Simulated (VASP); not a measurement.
# C11O: single point with PBE+D3(BJ)

C11O, a slab with vacuum:

```
C O
1.0
     3.64732    0.00000    0.00000
    -1.66588    3.93102    0.00000
     0.00000    0.00000   23.18096
C O
11 1
Direct
  0.50018 0.33339 0.17256
  0.49982 0.66661 0.17256
  0.50018 0.83339 0.22572
  0.49982 0.16661 0.22572
  0.50002 0.33532 0.27887
  0.49998 0.66468 0.27887
  0.50013 0.83665 0.33226
  0.49987 0.16335 0.33226
  0.49976 0.35443 0.38096
  0.50024 0.64557 0.38096
  0.74976 0.85443 0.54704
  0.74976 0.85443 0.49743
```

* Program: VASP 6.6.1
* Task: single point
* Functional: PBE
* Dispersion: D3(BJ)
* Potentials or basis: VASP PAW PBE potentials, release 64 (C, O)
* Cutoff: 520 eV
* k mesh: 8 × 7 × 1
* Occupations: gaussian, width 0.05 eV
* Spin: no spin polarisation

* Largest force: 6.774 eV/Å
* Band gap on the k mesh: zero (bands 25 and 26 overlap by 0.73 eV)
* Dispersion energy per atom: -0.108 eV

Forces on the atoms (eV/Å):
```
C   -2.627  6.140  1.134
C    2.625 -6.140  1.135
C   -0.164  0.386 -1.174
C    0.164 -0.377 -1.175
C    0.014 -0.018 -0.004
C    0.000 -0.002  0.004
C   -0.013  0.049  0.043
C   -0.021  0.004 -0.015
C    0.032 -0.078  0.063
C   -0.048 -0.058 -0.164
C   -0.006 -0.010 -0.694
O    0.042  0.105  0.848
```

Levels at points of the mesh, in eV from the Fermi level:
```tsv
k point	band 23	band 24	band 25	band 26	band 27	band 28
(0.00, 0.00, 0.00)	-1.38	-1.33	0.62	0.68	1.26	1.74
(0.50, 0.00, 0.00)	-1.07	-0.76	0.07	1.12	1.29	1.93
```

Wall time 16 min on 1 thread of Intel(R) Xeon(R) 6975P-C (Granite Rapids), on a shared host, peak memory 0.54 GiB.
